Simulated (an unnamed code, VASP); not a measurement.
One calculation of Ir, two programs

```
Ir
1.0
    -1.36446    1.36446    1.90705
     1.36446   -1.36446    1.90705
     1.36446    1.36446   -1.90705
Ir
1
Cartesian
  0.0000 0.0000 1.9071
```

Alike in both runs: task relaxation of cell and atoms; functional r2SCAN; k mesh 28 × 28 × 28; occupations gaussian, width 0.1 eV; no spin polarisation.

```csv
,VASP,unnamed code
version,VASP 6.6.1,unnamed code
potentials or method,"VASP PAW PBE potentials, release 64 (Ir)","scalar-relativistic, plane waves, PAW"
plane-wave cutoff (eV),600,500
valence electrons in the cell,9,17
```

The unnamed code gave:

* gap on the k mesh at the Fermi level, each at its own relaxed structure (eV): none
* relaxed volume (Å³/atom): 14.20
* relaxed length of the cell vector where the two differ most in proportion (Å): 2.718

Estimate VASP's values.

gap on the k mesh at the Fermi level, each at its own relaxed structure (eV): none; relaxed volume (Å³/atom): 14.30; relaxed length of the cell vector where the two differ most in proportion (Å): 2.724.

VASP's potentials were made for PBE, not for r2SCAN. A gap of «none» marks a metal or a gap that the smearing closes. VASP's potentials hold 9 valence electrons a cell and the unnamed code's 17, so a difference there can come from the potentials and not from the codes.

Neither program's run includes spin-orbit coupling.
